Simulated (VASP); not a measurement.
A run of VASP 6.6.1 is set up as follows.

The input INCAR:

```
SYSTEM = MnCu
PREC = Accurate
ENCUT = 520
EDIFF = 1E-7
ISMEAR = 0
SIGMA = 0.1
LREAL = .FALSE.
LASPH = .TRUE.
NELM = 60
ALGO = Fast
ISIF = 2
LWAVE = .FALSE.
LCHARG = .FALSE.
GGA = PE
NBANDS = 19
```

KPOINTS

```
regular mesh
0
G
  18 18 18
  0 0 0
```

The input POSCAR:

```
MnCu
1.0
   -1.8983880320     -1.8983880320     -3.6431919859
   -1.8983880320     -3.6431919859     -1.8983880320
   -3.6431919859     -1.8983880320     -1.8983880320
Mn Cu
1 1
Direct
    1.0000000000      0.0000000000      1.0000000000
    0.5000000000      0.5000000000      0.5000000000
```

Potentials or basis: VASP PAW PBE potentials, release 64 (Mn_pv, Cu).

The run is started by

```console
$ cat potpaw_PBE.64/Mn_pv/POTCAR potpaw_PBE.64/Cu/POTCAR > POTCAR
$ mpirun -np 1 vasp_std > vasp.out
```

Question: Predict the pressure.

Answer: 0.3 GPa.

Question: Predict the band gap on the k mesh.

Answer: Zero (bands 12 and 13 overlap by 1.27 eV).

Stress tensor (GPa, compression positive):
```
0.28 0.13 0.13
0.13 0.28 0.13
0.13 0.13 0.28
```

Caveat: the run has no spin polarisation. Spin polarisation is off, so any magnetic state and its effect on volume and gap are missing.

Timing: the PBE single point behind this (2 atoms in its input) took 6.4 min of wall time on one MPI rank of Intel Xeon 6975P-C (Granite Rapids). The host was shared with other jobs.
